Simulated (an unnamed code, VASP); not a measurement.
## NiO2: VASP beside the unnamed code

```xyz
6
Lattice="2.8112 0.0000 0.0000 -1.4056 2.4345 0.0000 0.0000 0.0000 21.2824" Properties=species:S:1:pos:R:3 pbc="T T T"
O     1.4056    2.4181    4.5000
O     1.4056    0.7951    6.3912
O     1.4056    0.7951    9.1912
O     1.4056   -0.8279   11.0824
Ni    0.0000    1.6066    5.4456
Ni    0.0000   -0.0164   10.1368
```

Alike in both runs: task single point; functional PBE; dispersion D3(BJ); k mesh 12 × 12 × 1; occupations gaussian, width 0.05 eV; no spin polarisation.

```csv
,VASP,unnamed code
version,VASP 6.6.1,unnamed code
potentials or method,"VASP PAW PBE potentials, release 64 (O, Ni)","scalar-relativistic, plane waves, PAW"
plane-wave cutoff (eV),520,420
valence electrons in the cell,44,60
```

The unnamed code gave:

| Property | Result |
| --- | --- |
| gap on the k mesh at the Fermi level (eV) | 1.08 |
| least direct gap on the mesh (eV) | 1.31 |
| rms of the force components (eV/Å) | 0.022 |

Problem. What did VASP give for the same quantities?

Solution. gap on the k mesh at the Fermi level (eV): 1.06; least direct gap on the mesh (eV): 1.28; rms of the force components (eV/Å): 0.023.

VASP's potentials hold 44 valence electrons a cell and the unnamed code's 60, so a difference there can come from the potentials and not from the codes. The unnamed code's warnings: structure snapped to symmetry.

How long it took:

|  | VASP | unnamed code |
| --- | --- | --- |
| wall time | not given | 13 s |
| run on | 1 core | 1 thread |
| processor | Intel Xeon 8259CL | AMD EPYC 7R43 (Zen 3) |
| launch command | `mpirun -np 1 vasp_std > vasp.out` | `dft run input.yaml --threads 1 --pin off --max-ram 3072MiB --backend cpu --events-out ev --progress --plain --runs-dir out` |

Each run was timed once on a shared host, so it is rough. A time includes anything else that the run computed. The unnamed code was a development build.
